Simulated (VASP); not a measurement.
# InSb (R3m) in VASP: notebook

InSb is run at these levels: HSE06; tasks: single point.

All numbers are computed with VASP 6.6.1; they aren't measurements. Logs are shortened: lines on timing, memory, paths and dates and some standing lists are left out, and cuts for length are marked.

## 1. The cell of the first run

Symmetry: R3m, No. 160, trigonal system. Conventional cell: a = 4.452 Å, b = 4.452 Å, c = 11.630 Å, α = 90.00°, β = 90.00°, γ = 120.00°. In (site symmetry 3m) has 4 Sb at 2.78 to 2.82 Å within 3.7 Å. Sb (site symmetry 3m) has 4 In at 2.78 to 2.82 Å within 3.7 Å.

## 2. Single point, HSE06 (epitaxial 111 strain -4.0%)

Input file POSCAR:

```
InSb
1.0
    0.1392282901      3.2875607869      3.2875607869
    3.2875607869      0.1392282901      3.2875607869
    3.2875607869      3.2875607869      0.1392282901
In Sb
1 1
Direct
    0.0035893820      0.0035893820      0.0035893820
    0.2464106180      0.2464106180      0.2464106180
```

Input file INCAR.step1:

```
PREC = Accurate
ENCUT = 520
EDIFF = 1E-5
ISMEAR = -1
SIGMA = 0.02
LREAL = F
LASPH = T
NELM = 60
ALGO = Normal
ISIF = 2
LWAVE = T
LCHARG = F
NBANDS = 16
GGA = PE
```

Input file INCAR.step2:

```
PREC = Accurate
ENCUT = 520
EDIFF = 1E-7
ISMEAR = -1
SIGMA = 0.02
LREAL = F
LASPH = T
NELM = 60
ALGO = Normal
ISIF = 2
LWAVE = F
LCHARG = F
GGA = PE
LHFCALC = T
HFSCREEN = 0.2079
PRECFOCK = Normal
NBANDS = 16
ISTART = 1
```

Input file KPOINTS:

```
Automatic mesh
0
Gamma
  4 4 4
```

Potentials or basis: VASP PAW PBE potentials, release 64 (In_d, Sb).

Run with:

```bash
$ cat potpaw_PBE.64/In_d/POTCAR potpaw_PBE.64/Sb/POTCAR > POTCAR
$ cp INCAR.step1 INCAR
$ mpirun -np 1 vasp_std > vasp.out
$ cp INCAR.step2 INCAR
$ mpirun -np 1 vasp_std > vasp.out
```

OUTCAR:

```text
PREC = Accurate
   ENCUT = 520
   EDIFF = 1E-7
   ISMEAR = -1
   LREAL = F
   LASPH = T
   NELM = 60
   ISIF = 2
   GGA = PE
   LHFCALC = T
   HFSCREEN = 0.2079
   PRECFOCK = Normal
   ISTART = 1

 ion  position               nearest neighbor table
   1  0.004  0.004  0.004-   2 2.78   2 2.78   2 2.78   2 2.82
   2  0.246  0.246  0.246-   1 2.78   1 2.78   1 2.78   1 2.82

  LATTYP: Found a trigonal (rhomboedric) cell.
 ALAT       =     4.6513972494
 COS(alpha) =     0.5418641042

  Lattice vectors:

 A1 = (   0.1392282901,   3.2875607869,   3.2875607869)
 A2 = (   3.2875607869,   0.1392282901,   3.2875607869)
 A3 = (   3.2875607869,   3.2875607869,   0.1392282901)

Analysis of symmetry for initial positions (statically):
=====================================================================
 Subroutine PRICEL returns:
 Original cell was already a primitive cell.

 Routine SETGRP: Setting up the symmetry group for a
 trigonal (rhombohedral) supercell.

 Subroutine GETGRP returns: Found  6 space group operations
 (whereof  6 operations were pure point group operations)
 out of a pool of 12 trial point group operations.

The static configuration has the point symmetry C_3v.

Analysis of symmetry for dynamics (positions and initial velocities):
=====================================================================
 Subroutine PRICEL returns:
 Original cell was already a primitive cell.

 Routine SETGRP: Setting up the symmetry group for a
 trigonal (rhombohedral) supercell.

 Subroutine GETGRP returns: Found  6 space group operations
 (whereof  6 operations were pure point group operations)
 out of a pool of 12 trial point group operations.

The dynamic configuration has the point symmetry C_3v.

 Subroutine INISYM returns: Found  6 space group operations
 (whereof  6 operations are pure point group operations),
 and found     1 'primitive' translations

----------------------------------------------------------------------------------------

                                     Primitive cell

  volume of cell :      66.5526

  direct lattice vectors                    reciprocal lattice vectors
     0.139228290  3.287560787  3.287560787    -0.162107390  0.155521069  0.155521069
     3.287560787  0.139228290  3.287560787     0.155521069 -0.162107390  0.155521069
     3.287560787  3.287560787  0.139228290     0.155521069  0.155521069 -0.162107390

  length of vectors
     4.651397249  4.651397249  4.651397249     0.273225935  0.273225935  0.273225935

  position of ions in fractional coordinates (direct lattice)
     0.003589382  0.003589382  0.003589382
     0.246410618  0.246410618  0.246410618

  ion indices of the primitive-cell ions
   primitive index   ion index
                 1           1
                 2           2

----------------------------------------------------------------------------------------

 KPOINTS: Automatic mesh

Automatic generation of k-mesh.
 Grid dimensions read from file:
 generate k-points for:    4    4    4

 Generating k-lattice:

  Cartesian coordinates                     Fractional coordinates (reciprocal lattice)
    -0.040526848  0.038880267  0.038880267     0.250000000  0.000000000  0.000000000
     0.038880267 -0.040526848  0.038880267     0.000000000  0.250000000  0.000000000
     0.038880267  0.038880267 -0.040526848     0.000000000  0.000000000  0.250000000

  Length of vectors
     0.068306484  0.068306484  0.068306484

  Shift w.r.t. Gamma in fractional coordinates (k-lattice)
     0.000000000  0.000000000  0.000000000

 Subroutine IBZKPT returns following result:
 ===========================================

 Found     13 irreducible k-points:

 Following reciprocal coordinates:
            Coordinates               Weight
  0.000000  0.000000  0.000000      1.000000
  0.250000  0.000000 -0.000000      6.000000
  0.500000  0.000000 -0.000000      3.000000
  0.250000  0.250000 -0.000000      6.000000
  0.500000  0.250000 -0.000000     12.000000
 -0.250000  0.250000  0.000000      6.000000
  0.500000  0.500000 -0.000000      3.000000
  0.250000  0.250000  0.250000      2.000000
  0.500000  0.250000  0.250000      6.000000
 -0.250000  0.250000  0.250000      6.000000
  0.500000  0.500000  0.250000      6.000000
 -0.250000  0.500000  0.250000      6.000000
  0.500000  0.500000  0.500000      1.000000
   k-points           NKPTS =     13   k-points in BZ     NKDIM =     64   number of bands    NBANDS=     16
   number of dos      NEDOS =    301   number of ions     NIONS =      2
   total plane-waves  NPLWV =  46656
   dimension x,y,z NGX =    36 NGY =   36 NGZ =   36
   dimension x,y,z NGXF=    72 NGYF=   72 NGZF=   72
   ions per type =               1   1
   NGX,Y,Z   is equivalent  to a cutoff of  12.87, 12.87, 12.87 a.u.
   NGXF,Y,Z  is equivalent  to a cutoff of  25.73, 25.73, 25.73 a.u.
 SYSTEM =  unknown system
   PREC   = accura    normal or accurate (medium, high low for compatibility)
   ISTART =      1    job   : 0-new  1-cont  2-samecut
   ICHARG =      0    charge: 1-file 2-atom 10-const
   ISPIN  =      1    spin polarized calculation?
   LNONCOLLINEAR =      F non collinear calculations
   LSORBIT =      F    spin-orbit coupling
   LASPH  =      T    aspherical Exc in radial PAW
   ENCUT  =  520.0 eV  38.22 Ry    6.18 a.u.   8.65  8.65  8.65*2*pi/ulx,y,z
   NELM   =     60;   NELMIN=  2; NELMDL=  0     # of ELM steps
   EDIFF  = 0.1E-06   stopping-criterion for ELM
   LREAL  =      F    real-space projection
   EDIFFG = 0.1E-05   stopping-criterion for IOM
   NSW    =      0    number of steps for IOM
   IBRION =     -1    ionic relax: 0-MD 1-quasi-New 2-CG
   NFREE  =      0    steps in history (QN), initial steepest desc. (CG)
   ISIF   =      2    stress and relaxation
   ISYM   =      3    0-nonsym 1-usesym 2-fastsym
   POTIM  = 0.5000    time-step for ionic-motion
   TEBEG  =    0.0;   TEEND  =   0.0 temperature during run
   PSTRESS=    0.0 pullay stress
   NELECT =      18.0000    total number of electrons
   NUPDOWN=      -1.0000    fix difference up-down
   EMIN   =  10.00;   EMAX   =-10.00  energy-range for DOS
   EFERMI =   0.00;   METHOD = LEGACY
   ISMEAR =    -1;   SIGMA  =   0.02  broadening in eV -4-tet -1-fermi 0-gaus
   EFERMI_NEDOS =   21; number of points for ismear=-14 and -15
   IALGO  =     38    algorithm
   IMIX   =      1    mixing-type and parameters
     AMIX     =   0.40;   BMIX     =  1.00
     AMIX_MAG =   1.60;   BMIX_MAG =  1.00
  volume/ion in A,a.u.               =      33.28       224.56
  Fermi-wavevector in a.u.,A,eV,Ry     =   1.058711  2.000673 15.250338  1.120868
  Thomas-Fermi vector in A             =   2.194030
   LORBIT       =      0    0 simple, 1 ext, 2 COOP (PROOUT), +10 PAW based schemes
   GGA     = PE    functional components
   LHFCALC =     T    Hartree Fock is set to
   PRECFOCK=normal    Normal, Fast or Accurate (Low or Medium for compatibility)
   ENCUT4O =  -1.0   cutoff for four orbital integrals eV
   NKREDX  =     1    reduce k-point grid by
   NKREDY  =     1    reduce k-point grid by
   NKREDZ  =     1    reduce k-point grid by
   AEXX    =    0.2500 exact exchange contribution
   HFSCREEN=    0.2079 screening length (either q_TF or 0.3 A-1)
   HFSCREENC=   0.2079 screening length for correlation (either q_TF or 0.3 A-1)
   ENCUTFOCK=  -1.0 apply spherical cutoff to Coloumb kernel
   IVDW    =     0    specifies the selected vdW correction
   LEPSILON=     F    determine dielectric tensor
   LRPA    =     F    only Hartree local field effects (RPA)
 non-spin polarized calculation
  energy-cutoff  :      520.00
  volume of cell :       66.55
 maximum number of plane-waves:      1808
 NGX is ok and might be reduce to    36
  NGX = 28; NGY = 28; NGZ = 28

 number of electron      17.9999999 magnetization

 Free energy of the ion-electron system (eV)
  ---------------------------------------------------
  ext. energy  EPLUGINS =         0.00000000
  ---------------------------------------------------
  free energy    TOTEN  =        -8.27882727 eV

  energy without entropy =       -8.27882629  energy(sigma->0) =       -8.27882678

 E-fermi :   5.3414     XC(G=0):  -7.3240

 val. band max:        5.1368894630   @ k =   0.0000   0.0000   0.0000
 cond. band min:       5.5320345041   @ k =   0.0000   0.0000   0.0000
 fundamental gap:      0.3951450411
 Fermi energy:         5.3413934031

 k-point     1 :       0.0000    0.0000    0.0000
  band No.  band energies     occupation
      1     -11.4881      2.00000
      2     -11.4881      2.00000
      3     -11.4848      2.00000
      4     -11.3914      2.00000
      5     -11.3914      2.00000
      6      -6.9016      2.00000
[... 8 lines left out ...]
     15      14.1264      0.00000
     16      14.1264      0.00000

 k-point     2 :       0.2500    0.0000   -0.0000
  band No.  band energies     occupation
      1     -11.5134      2.00000
      2     -11.4765      2.00000
      3     -11.4722      2.00000
      4     -11.3931      2.00000
      5     -11.3900      2.00000
      6      -6.2622      2.00000
[... 8 lines left out ...]
     15      12.8531      0.00000
     16      13.3455      0.00000

 k-point     3 :       0.5000    0.0000   -0.0000
  band No.  band energies     occupation
      1     -11.5383      2.00000
      2     -11.4678      2.00000
      3     -11.4620      2.00000
      4     -11.3922      2.00000
      5     -11.3856      2.00000
      6      -5.2487      2.00000
[... 8 lines left out ...]
     15      14.7253      0.00000
     16      15.8223      0.00000

 k-point     4 :       0.2500    0.2500   -0.0000
  band No.  band energies     occupation
      1     -11.5290      2.00000
      2     -11.4655      2.00000
      3     -11.4602      2.00000
      4     -11.4009      2.00000
      5     -11.3865      2.00000
      6      -6.0689      2.00000
[... 8 lines left out ...]
     15      14.7928      0.00000
     16      14.8538      0.00000
[... 115 lines left out ...]
 k-point    11 :       0.5000    0.5000    0.2500
  band No.  band energies     occupation
      1     -11.5397      2.00000
      2     -11.4549      2.00000
      3     -11.4515      2.00000
      4     -11.4017      2.00000
      5     -11.3875      2.00000
      6      -5.1614      2.00000
[... 8 lines left out ...]
     15      15.1325      0.00000
     16      15.9580      0.00000

 k-point    12 :      -0.2500    0.5000    0.2500
  band No.  band energies     occupation
      1     -11.5529      2.00000
      2     -11.4560      2.00000
      3     -11.4398      2.00000
      4     -11.4013      2.00000
      5     -11.3885      2.00000
      6      -4.5603      2.00000
[... 8 lines left out ...]
     15      15.5702      0.00000
     16      16.6641      0.00000

 k-point    13 :       0.5000    0.5000    0.5000
  band No.  band energies     occupation
      1     -11.5118      2.00000
      2     -11.4695      2.00000
      3     -11.4695      2.00000
      4     -11.3911      2.00000
      5     -11.3911      2.00000
      6      -5.5246      2.00000
[... 8 lines left out ...]
     15      15.0111      0.00000
     16      15.0111      0.00000

------------------------ aborting loop because EDIFF is reached ----------------------------------------

  FORCE on cell =-STRESS in cart. coord.  units (eV):
  Direction    XX          YY          ZZ          XY          YZ          ZX
  --------------------------------------------------------------------------------------
  -------------------------------------------------------------------------------------
  Total        0.9441313      0.9441313      0.9441313     -0.5953814     -0.5953814     -0.5953814
  in kB       22.7288682     22.7288682     22.7288682    -14.3331182    -14.3331182    -14.3331182
  external PRESSURE =      22.7288682 kB  Pullay stress =       0.0000000 kB

 VOLUME and BASIS-vectors are now :
 -----------------------------------------------------------------------------
  energy-cutoff  :      520.00
  volume of cell :       66.55
      direct lattice vectors                 reciprocal lattice vectors
     0.139228290  3.287560787  3.287560787    -0.162107390  0.155521069  0.155521069
     3.287560787  0.139228290  3.287560787     0.155521069 -0.162107390  0.155521069
     3.287560787  3.287560787  0.139228290     0.155521069  0.155521069 -0.162107390

 POSITION                                       TOTAL-FORCE (eV/Angst)
 -----------------------------------------------------------------------------------
      0.02410      0.02410      0.02410        -0.031814     -0.031814     -0.031814
      1.65449      1.65449      1.65449         0.031814      0.031814      0.031814
 -----------------------------------------------------------------------------------
    total drift:                                0.000163      0.000160      0.000164

  FREE ENERGIE OF THE ION-ELECTRON SYSTEM (eV)
  ---------------------------------------------------
  free  energy   TOTEN  =        -8.2788272741 eV

  energy  without entropy=       -8.2788262884  energy(sigma->0) =       -8.27882678
```

Wall time 17 min (1 thread of Intel Xeon 6975P-C (Granite Rapids), shared host); peak memory 0.32 GiB.

What came out:

- Free energy: -8.2788 eV
- Pressure: 2.3 GPa
- Largest force: 0.055 eV/Å
- Band gap on the k mesh: 0.40 eV

Forces in eV/Å, atoms in the order of the input:
```
In  -0.032 -0.032 -0.032
Sb   0.032  0.032  0.032
```

Stress tensor (GPa, compression positive):
```
 2.27 -1.43 -1.43
-1.43  2.27 -1.43
-1.43 -1.43  2.27
```

Caveat: the k points lie up to 0.43 Å⁻¹ apart; the cell differs from its parent crystal (epitaxial 111 strain -4.0%); the PAW data sets were made with another functional, which shifts forces and pressure a little; spin-orbit coupling is left out, which moves the levels of the heavy elements.

## 3. Single point, HSE06 (epitaxial 111 strain -3.0%)

Input file POSCAR:

```
InSb
1.0
    0.1031525913      3.2842802184      3.2842802184
    3.2842802184      0.1031525913      3.2842802184
    3.2842802184      3.2842802184      0.1031525913
In Sb
1 1
Direct
    0.0026055616      0.0026055616      0.0026055616
    0.2473944384      0.2473944384      0.2473944384
```

Input file INCAR.step1:

```
ALGO     = Normal         # electronic algorithm
EDIFF    = 1E-5           # SCF threshold, eV
ENCUT    = 520            # plane-wave cutoff, eV
GGA      = PE             # functional
ISIF     = 2              # what is computed and relaxed
ISMEAR   = -1             # smearing method
LASPH    = T              # aspherical terms in the spheres
LCHARG   = F              # write CHGCAR
LREAL    = F              # projectors in reciprocal space
LWAVE    = T              # write WAVECAR
NBANDS   = 16             # bands
NELM     = 60             # most SCF steps
PREC     = Accurate       # precision mode
SIGMA    = 0.02           # smearing width, eV
```

Input file INCAR.step2:

```
ALGO     = Normal         # electronic algorithm
EDIFF    = 1E-6           # SCF threshold, eV
ENCUT    = 520            # plane-wave cutoff, eV
GGA      = PE             # functional
HFSCREEN = 0.2079         # screening, 1/A
ISIF     = 2              # what is computed and relaxed
ISMEAR   = -1             # smearing method
ISTART   = 1            
LASPH    = T              # aspherical terms in the spheres
LCHARG   = F              # write CHGCAR
LHFCALC  = T              # exact exchange
LREAL    = F              # projectors in reciprocal space
LWAVE    = F              # write WAVECAR
NBANDS   = 16             # bands
NELM     = 60             # most SCF steps
PREC     = Accurate       # precision mode
PRECFOCK = Normal       
SIGMA    = 0.02           # smearing width, eV
```

Input file KPOINTS:

```
k-points
0
Gamma
  4 4 4
```

Potentials or basis: VASP PAW PBE potentials, release 64 (In_d, Sb).

Run with:

```bash
$ cat potpaw_PBE.64/In_d/POTCAR potpaw_PBE.64/Sb/POTCAR > POTCAR
$ cp INCAR.step1 INCAR
$ mpirun -np 1 vasp_std > vasp.out
$ cp INCAR.step2 INCAR
$ mpirun -np 1 vasp_std > vasp.out
```

It took 13 min on 1 thread of Intel Xeon 6975P-C (Granite Rapids), shared host; peak memory 0.32 GiB.

Results (log left out):

| Quantity | Value |
| --- | --- |
| Free energy | -8.3087 eV |
| Pressure | 1.5 GPa |
| Largest force | 0.037 eV/Å |
| Band gap on the k mesh | 0.42 eV |

Forces on the atoms (eV/Å):
```
In  -0.022 -0.022 -0.022
Sb   0.022  0.022  0.022
```

Stress tensor (GPa, compression positive):
```
 1.51 -1.03 -1.03
-1.03  1.51 -1.03
-1.03 -1.03  1.51
```

Levels at points of the mesh, in eV from the valence-band top:
```csv
k point,band 7,band 8,band 9,band 10,band 11,band 12
"(0.00, 0.00, 0.00)",-0.40,0.00,0.00,0.42,3.34,3.65
"(0.50, 0.00, 0.00)",-6.20,-1.39,-1.17,0.92,4.31,4.38
"(0.50, 0.50, 0.00)",-6.54,-2.75,-2.43,1.55,2.01,9.02
"(0.50, 0.50, 0.50)",-6.33,-1.02,-1.02,1.51,4.59,4.59
```

Caveat: the k points lie up to 0.43 Å⁻¹ apart; the cell differs from its parent crystal (epitaxial 111 strain -3.0%); the PAW data sets were made with another functional, which shifts forces and pressure a little; spin-orbit coupling is left out, which moves the levels of the heavy elements. A k mesh can miss the band edges.
